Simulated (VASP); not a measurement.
# Co (P6_3/mmc) in VASP: further runs, part 2 of 2

VASP 6.6.1.

## (4) Single point, LDA

File INCAR:

```
SYSTEM = Co
PREC     = Accurate       ! precision mode
ENCUT    = 600            ! plane-wave cutoff, eV
EDIFF    = 1E-6           ! SCF threshold, eV
ISMEAR   = 1              ! smearing method
SIGMA    = 0.6            ! smearing width, eV
LREAL    = .FALSE.        ! projectors in reciprocal space
LASPH    = .TRUE.         ! aspherical terms in the spheres
NELM     = 120            ! most SCF steps
ALGO     = Normal         ! electronic algorithm
ISIF     = 2              ! what is computed and relaxed
LWAVE    = .FALSE.        ! write WAVECAR
LCHARG   = .FALSE.        ! write CHGCAR
NBANDS   = 16             ! bands
GGA_COMPAT= .FALSE.
```

File KPOINTS:

```
Automatic mesh
0
G
  15 15 8
  0 0 0
```

File POSCAR:

```
Co
1.0
    2.3995686430      0.0000000000      0.0000000000
   -1.1997843215      2.0780874030      0.0000000000
    0.0000000000      0.0000000000      3.8656883379
Co
2
Direct
    0.3333333333      0.6666666667      0.2500000000
    0.6666666667      0.3333333333      0.7500000000
```

Potentials or basis: VASP PAW LDA potentials, release 64 (Co).

Started as:

```console
> cat potpaw_LDA.64/Co/POTCAR > POTCAR
> mpirun -np 1 vasp_std > vasp.out
```

OUTCAR:

```text
SYSTEM = Co
   PREC = Accurate
   ENCUT = 600
   EDIFF = 1E-6
   ISMEAR = 1
   LREAL = .FALSE.
   LASPH = .TRUE.
   NELM = 120
   ISIF = 2

 ion  position               nearest neighbor table
   1  0.333  0.667  0.250-   2 2.38   2 2.38   2 2.38   2 2.38   2 2.38   2 2.38
   2  0.667  0.333  0.750-   1 2.38   1 2.38   1 2.38   1 2.38   1 2.38   1 2.38

  LATTYP: Found a hexagonal cell.
 ALAT       =     2.3995686430
 C/A-ratio  =     1.6109930213

  Lattice vectors:

 A1 = (   2.3995686430,   0.0000000000,   0.0000000000)
 A2 = (  -1.1997843215,   2.0780874030,   0.0000000000)
 A3 = (   0.0000000000,   0.0000000000,   3.8656883379)

Analysis of symmetry for initial positions (statically):
=====================================================================
 Subroutine PRICEL returns:
 Original cell was already a primitive cell.

 Routine SETGRP: Setting up the symmetry group for a
 hexagonal supercell.

 Subroutine GETGRP returns: Found 24 space group operations
 (whereof 12 operations were pure point group operations)
 out of a pool of 24 trial point group operations.

The static configuration has the point symmetry D_3d.
 The point group associated with its full space group is D_6h.

Analysis of symmetry for dynamics (positions and initial velocities):
=====================================================================
 Subroutine PRICEL returns:
 Original cell was already a primitive cell.

 Routine SETGRP: Setting up the symmetry group for a
 hexagonal supercell.

 Subroutine GETGRP returns: Found 24 space group operations
 (whereof 12 operations were pure point group operations)
 out of a pool of 24 trial point group operations.

The dynamic configuration has the point symmetry D_3d.
 The point group associated with its full space group is D_6h.

 Subroutine INISYM returns: Found 24 space group operations
 (whereof 12 operations are pure point group operations),
 and found     1 'primitive' translations

----------------------------------------------------------------------------------------

                                     Primitive cell

  volume of cell :      19.2763

  direct lattice vectors                    reciprocal lattice vectors
     2.399568643  0.000000000  0.000000000     0.416741568  0.240605857  0.000000000
    -1.199784321  2.078087403  0.000000000     0.000000000  0.481211713  0.000000000
     0.000000000  0.000000000  3.865688338     0.000000000  0.000000000  0.258686141

  length of vectors
     2.399568643  2.399568643  3.865688338     0.481211714  0.481211713  0.258686141

  position of ions in fractional coordinates (direct lattice)
     0.333333333  0.666666667  0.250000000
     0.666666667  0.333333333  0.750000000

  ion indices of the primitive-cell ions
   primitive index   ion index
                 1           1
                 2           2

----------------------------------------------------------------------------------------

 KPOINTS: Automatic mesh

Automatic generation of k-mesh.
 Grid dimensions read from file:
 generate k-points for:   15   15    8

 Generating k-lattice:

  Cartesian coordinates                     Fractional coordinates (reciprocal lattice)
     0.027782771  0.016040390  0.000000000     0.066666667  0.000000000  0.000000000
     0.000000000  0.032080781  0.000000000     0.000000000  0.066666667  0.000000000
     0.000000000  0.000000000  0.032335768     0.000000000  0.000000000  0.125000000

  Length of vectors
     0.032080781  0.032080781  0.032335768

  Shift w.r.t. Gamma in fractional coordinates (k-lattice)
     0.000000000  0.000000000  0.000000000

 Subroutine IBZKPT returns following result:
 ===========================================

 Found    135 irreducible k-points:

 Following reciprocal coordinates:
            Coordinates               Weight
  0.000000  0.000000  0.000000      1.000000
  0.066667  0.000000  0.000000      6.000000
  0.133333  0.000000  0.000000      6.000000
  0.200000  0.000000  0.000000      6.000000
  0.266667  0.000000  0.000000      6.000000
  0.333333  0.000000  0.000000      6.000000
[... 16 lines left out ...]
  0.333333  0.200000  0.000000     12.000000
  0.400000  0.200000  0.000000      6.000000
 [... further k-points ...]
   k-points           NKPTS =    135   k-points in BZ     NKDIM =    135   number of bands    NBANDS=     16
   number of dos      NEDOS =    301   number of ions     NIONS =      2
   total plane-waves  NPLWV =  12800
   dimension x,y,z NGX =    20 NGY =   20 NGZ =   32
   dimension x,y,z NGXF=    40 NGYF=   40 NGZF=   64
   ions per type =               2
   NGX,Y,Z   is equivalent  to a cutoff of  13.86, 13.86, 13.76 a.u.
   NGXF,Y,Z  is equivalent  to a cutoff of  27.71, 27.71, 27.52 a.u.
 SYSTEM =  Co
   PREC   = accura    normal or accurate (medium, high low for compatibility)
   ISTART =      0    job   : 0-new  1-cont  2-samecut
   ICHARG =      2    charge: 1-file 2-atom 10-const
   ISPIN  =      1    spin polarized calculation?
   LNONCOLLINEAR =      F non collinear calculations
   LSORBIT =      F    spin-orbit coupling
   LASPH  =      T    aspherical Exc in radial PAW
   ENCUT  =  600.0 eV  44.10 Ry    6.64 a.u.   4.79  4.79  7.72*2*pi/ulx,y,z
   NELM   =    120;   NELMIN=  2; NELMDL= -5     # of ELM steps
   EDIFF  = 0.1E-05   stopping-criterion for ELM
   LREAL  =      F    real-space projection
   EDIFFG = 0.1E-04   stopping-criterion for IOM
   NSW    =      0    number of steps for IOM
   IBRION =     -1    ionic relax: 0-MD 1-quasi-New 2-CG
   NFREE  =      0    steps in history (QN), initial steepest desc. (CG)
   ISIF   =      2    stress and relaxation
   ISYM   =      2    0-nonsym 1-usesym 2-fastsym
   POTIM  = 0.5000    time-step for ionic-motion
   TEBEG  =    0.0;   TEEND  =   0.0 temperature during run
   PSTRESS=    0.0 pullay stress
   NELECT =      18.0000    total number of electrons
   NUPDOWN=      -1.0000    fix difference up-down
   EMIN   =  10.00;   EMAX   =-10.00  energy-range for DOS
   EFERMI =   0.00;   METHOD = LEGACY
   ISMEAR =     1;   SIGMA  =   0.60  broadening in eV -4-tet -1-fermi 0-gaus
   EFERMI_NEDOS =   21; number of points for ismear=-14 and -15
   IALGO  =     38    algorithm
   IMIX   =      4    mixing-type and parameters
     AMIX     =   0.40;   BMIX     =  1.00
     AMIX_MAG =   1.60;   BMIX_MAG =  1.00
  volume/ion in A,a.u.               =       9.64        65.04
  Fermi-wavevector in a.u.,A,eV,Ry     =   1.600139  3.023824 34.836969  2.560445
  Thomas-Fermi vector in A             =   2.697322
   LORBIT       =      0    0 simple, 1 ext, 2 COOP (PROOUT), +10 PAW based schemes
   GGA     = CA    functional components
   LHFCALC =     F    Hartree Fock is set to
   AEXX    =    0.0000 exact exchange contribution
   IVDW    =     0    specifies the selected vdW correction
   LEPSILON=     F    determine dielectric tensor
   LRPA    =     F    only Hartree local field effects (RPA)
 non-spin polarized calculation
 Methfessel and Paxton  Order N= 1 SIGMA  =   0.60
  energy-cutoff  :      600.00
  volume of cell :       19.28
 maximum number of plane-waves:       657
 NGX is ok and might be reduce to    20

 number of electron      18.0000002 magnetization

 Free energy of the ion-electron system (eV)
  ---------------------------------------------------
  ext. energy  EPLUGINS =         0.00000000
  ---------------------------------------------------
  free energy    TOTEN  =       -16.12184125 eV

  energy without entropy =      -15.98732751  energy(sigma->0) =      -16.07700334

 E-fermi :  11.7415     XC(G=0): -14.4625

 val. band max:       11.7413984355   @ k =   0.3333   0.0667   0.1250
 cond. band min:      11.7418616137   @ k =   0.3333   0.0000   0.5000
 fundamental gap:      0.0004631782
 Fermi energy:        11.7414682787

 k-point     1 :       0.0000    0.0000    0.0000
  band No.  band energies     occupation
      1       2.1786      2.00000
      2       6.4195      2.00000
      3       9.6346      2.00001
      4       9.6576      2.00001
      5       9.6576      2.00001
      6      10.0693      2.00058
[... 8 lines left out ...]
     15      38.1651      0.00000
     16      38.5256      0.00000
[... 419 lines left out ...]
 k-point    24 :       0.4000    0.2000    0.0000
  band No.  band energies     occupation
      1       7.3736      2.00000
      2       7.4778      2.00000
      3       7.4890      2.00000
      4       8.5875      2.00000
      5       9.2508      2.00000
      6       9.5233      2.00000
[... 8 lines left out ...]
     15      24.4325      0.00000
     16      26.5014      0.00000

 [... further k-points ...]
[... 5 lines left out ...]
  --------------------------------------------------------------------------------------
  -------------------------------------------------------------------------------------
  Total       -0.0735336     -0.0735336     -0.1662752      0.0000000     -0.0000000      0.0000000
  in kB       -6.1118447     -6.1118447    -13.8202008      0.0000000     -0.0000000      0.0000000
  external PRESSURE =      -8.6812967 kB  Pullay stress =       0.0000000 kB

 VOLUME and BASIS-vectors are now :
 -----------------------------------------------------------------------------
  energy-cutoff  :      600.00
  volume of cell :       19.28
      direct lattice vectors                 reciprocal lattice vectors
     2.399568643  0.000000000  0.000000000     0.416741568  0.240605857  0.000000000
    -1.199784321  2.078087403  0.000000000     0.000000000  0.481211713  0.000000000
     0.000000000  0.000000000  3.865688338     0.000000000  0.000000000  0.258686141

 POSITION                                       TOTAL-FORCE (eV/Angst)
 -----------------------------------------------------------------------------------
     -0.00000      1.38539      0.96642        -0.000000      0.000000      0.000000
      1.19978      0.69270      2.89927         0.000000     -0.000000      0.000000
 -----------------------------------------------------------------------------------
    total drift:                                0.000000     -0.000000     -0.000000

  FREE ENERGIE OF THE ION-ELECTRON SYSTEM (eV)
  ---------------------------------------------------
  free  energy   TOTEN  =       -16.1218412542 eV

  energy  without entropy=      -15.9873275111  energy(sigma->0) =      -16.07700334
```

Run time: 34 s. Hardware: 1 thread of Intel Xeon 8481C, shared host; peak memory 0.16 GiB.

Results:

```
Free energy            : -16.1218 eV
Pressure               : -0.9 GPa
Band gap on the k mesh : zero (bands 9 and 10 overlap by 1.74 eV)
```

Stress tensor (GPa, compression positive):
```
-0.61  0.00  0.00
 0.00 -0.61  0.00
 0.00  0.00 -1.38
```

Caveat: so wide a smearing shifts energies and pressures; the run has no spin polarisation.

## (5) Single point, LDA

File INCAR:

```
SYSTEM = Co
  PREC = Accurate
  ENCUT = 600
  EDIFF = 1E-6
  ISMEAR = 0
  SIGMA = 0.2
  LREAL = .False.
  LASPH = .True.
  NELM = 120
  ALGO = Normal
  ISIF = 2
  LWAVE = .False.
  LCHARG = .False.
  GGA = CA
  NBANDS = 16
  GGA_COMPAT = .False.
```

File KPOINTS:

```
regular mesh
0
Gamma
  15 15 8
  0 0 0
```

POSCAR is that of step 4.

Started as:

```console
> cat potpaw_LDA.64/Co/POTCAR > POTCAR
> mpirun -np 1 vasp_std > vasp.out
```

Wall time 33 s (1 thread of Intel Xeon 8481C, shared host); peak memory 0.16 GiB.

The run converged. Its results:

```yaml
Free_energy: -16.1293 eV
Pressure: -1.4 GPa
Band_gap_on_the_k_mesh: zero (bands 9 and 10 overlap by 1.74 eV)
```

Levels at points of the mesh, in eV from the Fermi level:
```tsv
k point	band 6	band 7	band 8	band 9	band 10	band 11	band 12	band 13
(0.00, 0.00, 0.00)	-1.70	-1.70	-1.28	-1.28	-0.06	0.11	0.11	7.94
(0.00, 0.00, 0.50)	-2.20	-2.20	-2.20	-0.27	-0.27	-0.27	-0.27	16.71
```

Caveat: the run has no spin polarisation. Spin polarisation is off, so any magnetic state and its effect on volume and gap are missing.

## (6) Single point, LDA

File INCAR:

```
PREC = Accurate
ENCUT = 600
EDIFF = 1E-6
ISMEAR = 1
SIGMA = 0.1
LREAL = F
LASPH = T
NELM = 120
ALGO = Normal
ISIF = 2
LWAVE = F
LCHARG = T
GGA = CA
LELF = T
LVHAR = T
NBANDS = 16
GGA_COMPAT = F
```

File KPOINTS:

```
regular mesh
0
Gamma
  15 15 8
```

POSCAR is that of step 5.

Potentials or basis: VASP PAW LDA potentials, release 64 (Co).

Started as:

```console
> cat potpaw_LDA.64/Co/POTCAR > POTCAR
> mpirun -np 1 vasp_std > vasp.out
```

It took 31 s on 1 thread of Intel Xeon 8481C, shared host; peak memory 0.16 GiB.

The run converged. Its results:

```yaml
Free_energy: -16.0793 eV
Pressure: -2.0 GPa
Band_gap_on_the_k_mesh: zero (bands 9 and 10 overlap by 1.74 eV)
```

Levels at points of the mesh, in eV from the Fermi level:
```
           k point  band 5  band 6  band 7  band 8  band 9  band 10  band 11  band 12  band 13  band 14
(0.00, 0.00, 0.00)   -2.13   -1.72   -1.72   -1.30   -1.30    -0.08     0.09     0.09     7.93    22.88
(0.00, 0.00, 0.50)   -2.22   -2.22   -2.22   -2.22   -0.28    -0.28    -0.28    -0.28    16.70    16.70
```

Caveat: the run has no spin polarisation.

## (7) Summary

| k mesh | smearing | gap on the mesh (eV) | pressure (GPa) |
| --- | --- | --- | --- |
| 7 × 7 × 4 | fermi-dirac 0.1 eV | none | -1.9 |
| 15 × 15 × 8 | gaussian 0.03 eV | none | -2.0 |
| 15 × 15 × 8 | methfessel-paxton 0.6 eV | none | -0.9 |
| 15 × 15 × 8 | gaussian 0.2 eV | none | -1.4 |
| 15 × 15 × 8 | methfessel-paxton 0.1 eV | none | -2.0 |

Alike in all rows: task single point; level LDA; potentials or basis VASP PAW LDA potentials, release 64 (Co); no spin polarisation; cell as given; cutoff (eV) 600.

Caveats: some runs use coarse meshes; the run has no spin polarisation; so wide a smearing shifts energies and pressures (at least some runs).

Absolute energies hang on the potentials; compare differences alone.

The gap in the log of VASP goes by the Fermi energy; the results here count the filled bands.